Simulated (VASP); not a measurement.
# Hf (P6_3/mmc) in VASP: a series of runs

The runs below take Hf through single point, with PBEsol, LDA.

All numbers are computed with VASP 6.6.1; they aren't measurements. Logs are shortened: lines on timing, memory, paths and dates and some standing lists are left out, and cuts for length are marked.

### Step 1. The cell of the first run

The structure is hexagonal, space group P6_3/mmc (No. 194). Conventional cell: a = 3.231 Å, b = 3.231 Å, c = 5.264 Å, α = 90.00°, β = 90.00°, γ = 120.00°. Hf (site symmetry -6m2) has 12 Hf at 3.23 Å within 4.2 Å.

### Step 2. Single point, PBEsol (strained)

Input file INCAR:

```
  PREC = Accurate
  ENCUT = 500
  EDIFF = 1E-6
  ISMEAR = 0
  SIGMA = 0.1
  LREAL = F
  LASPH = T
  NELM = 120
  ALGO = Normal
  ISIF = 2
  LWAVE = F
  LCHARG = T
  GGA = PS
  LELF = T
  LVHAR = T
  NBANDS = 17
  GGA_COMPAT = F
```

Input file KPOINTS:

```
regular mesh
0
Gamma
  15 15 8
```

Input file POSCAR:

```
Hf
1.0
    3.2311589343      0.0000000000      0.0000000000
   -1.6155794671      2.7982657208      0.0000000000
    0.0000000000      0.0000000000      5.2640570840
Hf
2
Direct
    0.3333333333      0.6666666667      0.2500000000
    0.6666666667      0.3333333333      0.7500000000
```

Potentials or basis: VASP PAW PBE potentials, release 64 (Hf_pv).

Started as:

```
$ cat potpaw_PBE.64/Hf_pv/POTCAR > POTCAR
$ mpirun -np 1 vasp_std > vasp.out
```

OUTCAR:

```text
PREC = Accurate
   ENCUT = 500
   EDIFF = 1E-6
   ISMEAR = 0
   LREAL = F
   LASPH = T
   NELM = 120
   ISIF = 2
   GGA = PS

 ion  position               nearest neighbor table
   1  0.333  0.667  0.250-   2 3.23   2 3.23   2 3.23   2 3.23   2 3.23   2 3.23
   2  0.667  0.333  0.750-   1 3.23   1 3.23   1 3.23   1 3.23   1 3.23   1 3.23

  LATTYP: Found a hexagonal cell.
 ALAT       =     3.2311589343
 C/A-ratio  =     1.6291544895

  Lattice vectors:

 A1 = (   3.2311589343,   0.0000000000,   0.0000000000)
 A2 = (  -1.6155794671,   2.7982657208,   0.0000000000)
 A3 = (   0.0000000000,   0.0000000000,   5.2640570840)

Analysis of symmetry for initial positions (statically):
=====================================================================
 Subroutine PRICEL returns:
 Original cell was already a primitive cell.

 Routine SETGRP: Setting up the symmetry group for a
 hexagonal supercell.

 Subroutine GETGRP returns: Found 24 space group operations
 (whereof 12 operations were pure point group operations)
 out of a pool of 24 trial point group operations.

The static configuration has the point symmetry D_3d.
 The point group associated with its full space group is D_6h.

Analysis of symmetry for dynamics (positions and initial velocities):
=====================================================================
 Subroutine PRICEL returns:
 Original cell was already a primitive cell.

 Routine SETGRP: Setting up the symmetry group for a
 hexagonal supercell.

 Subroutine GETGRP returns: Found 24 space group operations
 (whereof 12 operations were pure point group operations)
 out of a pool of 24 trial point group operations.

The dynamic configuration has the point symmetry D_3d.
 The point group associated with its full space group is D_6h.

 Subroutine INISYM returns: Found 24 space group operations
 (whereof 12 operations are pure point group operations),
 and found     1 'primitive' translations

----------------------------------------------------------------------------------------

                                     Primitive cell

  volume of cell :      47.5957

  direct lattice vectors                    reciprocal lattice vectors
     3.231158934  0.000000000  0.000000000     0.309486478  0.178682102  0.000000000
    -1.615579467  2.798265721  0.000000000     0.000000000  0.357364203  0.000000000
     0.000000000  0.000000000  5.264057084     0.000000000  0.000000000  0.189967545

  length of vectors
     3.231158934  3.231158934  5.264057084     0.357364203  0.357364203  0.189967545

  position of ions in fractional coordinates (direct lattice)
     0.333333333  0.666666667  0.250000000
     0.666666667  0.333333333  0.750000000

  ion indices of the primitive-cell ions
   primitive index   ion index
                 1           1
                 2           2

----------------------------------------------------------------------------------------

 KPOINTS: regular mesh

Automatic generation of k-mesh.
 Grid dimensions read from file:
 generate k-points for:   15   15    8

 Generating k-lattice:

  Cartesian coordinates                     Fractional coordinates (reciprocal lattice)
     0.020632432  0.011912140  0.000000000     0.066666667  0.000000000  0.000000000
     0.000000000  0.023824280  0.000000000     0.000000000  0.066666667  0.000000000
     0.000000000  0.000000000  0.023745943     0.000000000  0.000000000  0.125000000

  Length of vectors
     0.023824280  0.023824280  0.023745943

  Shift w.r.t. Gamma in fractional coordinates (k-lattice)
     0.000000000  0.000000000  0.000000000

 Subroutine IBZKPT returns following result:
 ===========================================

 Found    135 irreducible k-points:

 Following reciprocal coordinates:
            Coordinates               Weight
  0.000000  0.000000  0.000000      1.000000
  0.066667  0.000000  0.000000      6.000000
  0.133333  0.000000  0.000000      6.000000
  0.200000  0.000000  0.000000      6.000000
  0.266667  0.000000  0.000000      6.000000
  0.333333 -0.000000  0.000000      6.000000
[... 16 lines left out ...]
  0.333333  0.200000  0.000000     12.000000
  0.400000  0.200000  0.000000      6.000000
 [... further k-points ...]
   k-points           NKPTS =    135   k-points in BZ     NKDIM =    135   number of bands    NBANDS=     17
   number of dos      NEDOS =    301   number of ions     NIONS =      2
   total plane-waves  NPLWV =  23040
   dimension x,y,z NGX =    24 NGY =   24 NGZ =   40
   dimension x,y,z NGXF=    48 NGYF=   48 NGZF=   80
   ions per type =               2
   NGX,Y,Z   is equivalent  to a cutoff of  12.35, 12.35, 12.63 a.u.
   NGXF,Y,Z  is equivalent  to a cutoff of  24.70, 24.70, 25.27 a.u.
 SYSTEM =  unknown system
   PREC   = accura    normal or accurate (medium, high low for compatibility)
   ISTART =      0    job   : 0-new  1-cont  2-samecut
   ICHARG =      2    charge: 1-file 2-atom 10-const
   ISPIN  =      1    spin polarized calculation?
   LNONCOLLINEAR =      F non collinear calculations
   LSORBIT =      F    spin-orbit coupling
   LASPH  =      T    aspherical Exc in radial PAW
   ENCUT  =  500.0 eV  36.75 Ry    6.06 a.u.   5.89  5.89  9.60*2*pi/ulx,y,z
   NELM   =    120;   NELMIN=  2; NELMDL= -5     # of ELM steps
   EDIFF  = 0.1E-05   stopping-criterion for ELM
   LREAL  =      F    real-space projection
   EDIFFG = 0.1E-04   stopping-criterion for IOM
   NSW    =      0    number of steps for IOM
   IBRION =     -1    ionic relax: 0-MD 1-quasi-New 2-CG
   NFREE  =      0    steps in history (QN), initial steepest desc. (CG)
   ISIF   =      2    stress and relaxation
   ISYM   =      2    0-nonsym 1-usesym 2-fastsym
   POTIM  = 0.5000    time-step for ionic-motion
   TEBEG  =    0.0;   TEEND  =   0.0 temperature during run
   PSTRESS=    0.0 pullay stress
   NELECT =      20.0000    total number of electrons
   NUPDOWN=      -1.0000    fix difference up-down
   EMIN   =  10.00;   EMAX   =-10.00  energy-range for DOS
   EFERMI =   0.00;   METHOD = LEGACY
   ISMEAR =     0;   SIGMA  =   0.10  broadening in eV -4-tet -1-fermi 0-gaus
   EFERMI_NEDOS =   21; number of points for ismear=-14 and -15
   IALGO  =     38    algorithm
   IMIX   =      4    mixing-type and parameters
     AMIX     =   0.40;   BMIX     =  1.00
     AMIX_MAG =   1.60;   BMIX_MAG =  1.00
  volume/ion in A,a.u.               =      23.80       160.60
  Fermi-wavevector in a.u.,A,eV,Ry     =   1.226203  2.317187 20.457348  1.503573
  Thomas-Fermi vector in A             =   2.361212
   LORBIT       =      0    0 simple, 1 ext, 2 COOP (PROOUT), +10 PAW based schemes
   GGA     = PS    functional components
   LHFCALC =     F    Hartree Fock is set to
   AEXX    =    0.0000 exact exchange contribution
   IVDW    =     0    specifies the selected vdW correction
   LEPSILON=     F    determine dielectric tensor
   LRPA    =     F    only Hartree local field effects (RPA)
 non-spin polarized calculation
 Gauss-broadening in eV      SIGMA  =   0.10
  energy-cutoff  :      500.00
  volume of cell :       47.60
 maximum number of plane-waves:      1220
 NGX is ok and might be reduce to    24

 number of electron      19.9999998 magnetization

 Free energy of the ion-electron system (eV)
  ---------------------------------------------------
  ext. energy  EPLUGINS =         0.00000000
  ---------------------------------------------------
  free energy    TOTEN  =       -20.85295786 eV

  energy without entropy =      -20.84526652  energy(sigma->0) =      -20.84911219

 E-fermi :   4.3501     XC(G=0): -11.1120

 val. band max:        4.3489095937   @ k =   0.3333   0.3333   0.2500
 cond. band min:       4.3556613120   @ k =   0.1333   0.0667   0.1250
 fundamental gap:      0.0067517183
 Fermi energy:         4.3501138131

 k-point     1 :       0.0000    0.0000    0.0000
  band No.  band energies     occupation
      1     -26.7206      2.00000
      2     -26.1117      2.00000
      3     -26.1117      2.00000
      4     -26.0590      2.00000
      5     -26.0214      2.00000
      6     -26.0214      2.00000
[... 9 lines left out ...]
     16       7.0429      0.00000
     17       9.3779      0.00000

 k-point     2 :       0.0667    0.0000    0.0000
  band No.  band energies     occupation
      1     -26.7112      2.00000
      2     -26.1336      2.00000
      3     -26.1187      2.00000
      4     -26.0626      2.00000
      5     -26.0444      2.00000
      6     -26.0248      2.00000
[... 9 lines left out ...]
     16       6.9213      0.00000
     17       9.4655      0.00000

 k-point     3 :       0.1333    0.0000    0.0000
  band No.  band energies     occupation
      1     -26.6842      2.00000
      2     -26.1957      2.00000
      3     -26.1380      2.00000
      4     -26.1084      2.00000
      5     -26.0734      2.00000
      6     -26.0347      2.00000
[... 9 lines left out ...]
     16       6.6872      0.00000
     17       9.6627      0.00000

 k-point     4 :       0.2000    0.0000    0.0000
  band No.  band energies     occupation
      1     -26.6419      2.00000
      2     -26.2871      2.00000
      3     -26.2002      2.00000
      4     -26.1657      2.00000
      5     -26.0918      2.00000
      6     -26.0500      2.00000
[... 9 lines left out ...]
     16       7.2372      0.00000
     17       9.8695      0.00000
[... 343 lines left out ...]
      1     -26.5047      2.00000
      2     -26.4586      2.00000
      3     -26.4550      2.00000
      4     -26.2899      2.00000
      5     -26.1950      2.00000
      6     -26.1902      2.00000
[... 9 lines left out ...]
     16       9.6949      0.00000
     17      10.3498      0.00000

 k-point    23 :       0.3333    0.2000    0.0000
  band No.  band energies     occupation
      1     -26.5479      2.00000
      2     -26.4617      2.00000
      3     -26.4085      2.00000
      4     -26.3352      2.00000
      5     -26.2318      2.00000
      6     -26.2151      2.00000
[... 9 lines left out ...]
     16       9.6519      0.00000
     17      10.9045      0.00000

 k-point    24 :       0.4000    0.2000    0.0000
  band No.  band energies     occupation
      1     -26.5629      2.00000
      2     -26.4604      2.00000
      3     -26.3842      2.00000
      4     -26.3553      2.00000
      5     -26.2513      2.00000
      6     -26.2236      2.00000
[... 9 lines left out ...]
     16       9.6363      0.00000
     17      10.4618      0.00000

 [... further k-points ...]

------------------------ aborting loop because EDIFF is reached ----------------------------------------

  FORCE on cell =-STRESS in cart. coord.  units (eV):
  Direction    XX          YY          ZZ          XY          YZ          ZX
  --------------------------------------------------------------------------------------
  -------------------------------------------------------------------------------------
  Total       -2.5478318     -2.5478318     -3.5289275     -0.0000000      0.0000000     -0.0000000
  in kB      -85.7656662    -85.7656662   -118.7915238     -0.0000000      0.0000000     -0.0000000
  external PRESSURE =     -96.7742854 kB  Pullay stress =       0.0000000 kB

 VOLUME and BASIS-vectors are now :
 -----------------------------------------------------------------------------
  energy-cutoff  :      500.00
  volume of cell :       47.60
      direct lattice vectors                 reciprocal lattice vectors
     3.231158934  0.000000000  0.000000000     0.309486478  0.178682102  0.000000000
    -1.615579467  2.798265721  0.000000000     0.000000000  0.357364203  0.000000000
     0.000000000  0.000000000  5.264057084     0.000000000  0.000000000  0.189967545

 POSITION                                       TOTAL-FORCE (eV/Angst)
 -----------------------------------------------------------------------------------
     -0.00000      1.86551      1.31601        -0.000000      0.000000      0.000000
      1.61558      0.93276      3.94804         0.000000     -0.000000      0.000000
 -----------------------------------------------------------------------------------
    total drift:                               -0.000000      0.000000     -0.000000

  FREE ENERGIE OF THE ION-ELECTRON SYSTEM (eV)
  ---------------------------------------------------
  free  energy   TOTEN  =       -20.8529578611 eV

  energy  without entropy=      -20.8452665165  energy(sigma->0) =      -20.84911219
```

Wall time 85 s (1 thread of Intel Xeon 8481C, shared host); peak memory 0.22 GiB.

What came out:

```yaml
Free_energy: -20.8530 eV
Pressure: -9.7 GPa
Band_gap_on_the_k_mesh: zero (bands 10 and 11 overlap by 1.53 eV)
```

Levels at points of the mesh, in eV from the Fermi level:
```csv
k point,band 8,band 9,band 10,band 11,band 12,band 13
"(0.00, 0.00, 0.00)",-3.63,0.25,1.13,1.20,1.20,1.88
"(0.00, 0.00, 0.50)",-5.39,0.02,0.02,1.14,1.14,1.14
```

Caveat: the cell differs from its parent crystal (strained); the cell stands under tension; the PAW data sets were made with another functional, which shifts forces and pressure a little; spin-orbit coupling is left out, which moves the levels of the heavy elements.

[end of part 1 of 2]

The gap in the log of VASP goes by the Fermi energy; the results here count the filled bands.